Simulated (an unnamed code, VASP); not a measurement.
# HfZrP4 in VASP and in the unnamed code

INCAR

```
  PREC = Accurate
  ENCUT = 600
  EDIFF = 1E-6
  ISMEAR = 0
  SIGMA = 0.1
  LREAL = F
  LASPH = T
  NELM = 80
  ALGO = Normal
  ISIF = 3
  LWAVE = F
  LCHARG = F
  GGA = PE
  IBRION = 2
  NSW = 90
  EDIFFG = -0.04
```

The input KPOINTS:

```
regular mesh
0
Gamma
  4 4 4
```

File POSCAR:

```
HfZrP4
1.0
    0.0000000000      3.9319819100      3.9319819100
    3.9319819100      0.0000000000      3.9319819100
    3.9319819100      3.9319819100      0.0000000000
Zr Hf P
1 1 4
Direct
    0.7500000000      0.7500000000      0.7500000000
    0.0000000000      0.0000000000      0.0000000000
    0.8749097000      0.3750301000      0.3750301000
    0.3750301000      0.3750301000      0.3750301000
    0.3750301000      0.8749097000      0.3750301000
    0.3750301000      0.3750301000      0.8749097000
```

Input for the unnamed code:

```yaml
crystal:
  lattice:
    - [0.0, 3.93198191, 3.93198191]
    - [3.93198191, 0.0, 3.93198191]
    - [3.93198191, 3.93198191, 0.0]
  atoms:
    - { symbol: Zr, position: [0.75, 0.75, 0.75] }
    - { symbol: Hf, position: [0.0, 0.0, 0.0] }
    - { symbol: P, position: [0.8749097, 0.3750301, 0.3750301] }
    - { symbol: P, position: [0.3750301, 0.3750301, 0.3750301] }
    - { symbol: P, position: [0.3750301, 0.8749097, 0.3750301] }
    - { symbol: P, position: [0.3750301, 0.3750301, 0.8749097] }
basis:
  ecutwfc: 420
kpoints:
  mp_grid: { grid: [4, 4, 4] }
hamiltonian:
  xc: pbe
scf:
  occupations: { method: gaussian, width: 0.1 }
  lower_state_search: "off"
output:
  forces: true
  stress: true
  eigenvalues: true
relax:
  adjacent_minimum: "off"
  f_tol: 0.04
  max_steps: 70
  cell: { stress_tol: 0.4 }
```

Change from the starting cell: species swapped into the HfZrW4 type (F-43m, No. 216).

Alike in both runs: task relaxation of cell and atoms; functional PBE; k mesh 4 × 4 × 4; occupations gaussian, width 0.1 eV; no spin polarisation.

|  | VASP | unnamed code |
| --- | --- | --- |
| version | VASP 6.6.1 | unnamed code |
| potentials or method | VASP PAW PBE potentials, release 64 (Zr_sv, Hf_pv, P), cutoff 600 eV | scalar-relativistic, plane waves, PAW |
| valence electrons in the cell | 42 | 58 |

|  | VASP | unnamed code | unnamed code less VASP |
| --- | --- | --- | --- |
| gap on the k mesh at the Fermi level, each at its own relaxed structure (eV) | none | none | - |
| relaxed volume (Å³/atom) | 15.98 | 16.04 | +0.060 |
| relaxed length of the cell vector where the two differ most in proportion (Å) | 5.138 | 5.144 | +0.0065 |

A gap of «none» marks a metal or a gap that the smearing closes. VASP's potentials hold 42 valence electrons a cell and the unnamed code's 58, so a difference there can come from the potentials and not from the codes.

Spin-orbit coupling is off throughout. Noted on VASP's run: the volume moved by over 15 %.

Time and hardware:

- unnamed code: 23 s of wall time on 1 thread of an Arm Neoverse V1, started by `dft run input.yaml --threads 1 --pin off --max-ram 2048MiB --backend cpu --events-out ev --progress --plain --runs-dir out`.

Each run was timed once on a shared host, so it is rough. The unnamed code's time covers its whole relaxation, of 6 steps. The unnamed code was a development build. These times show the scale of the cost.
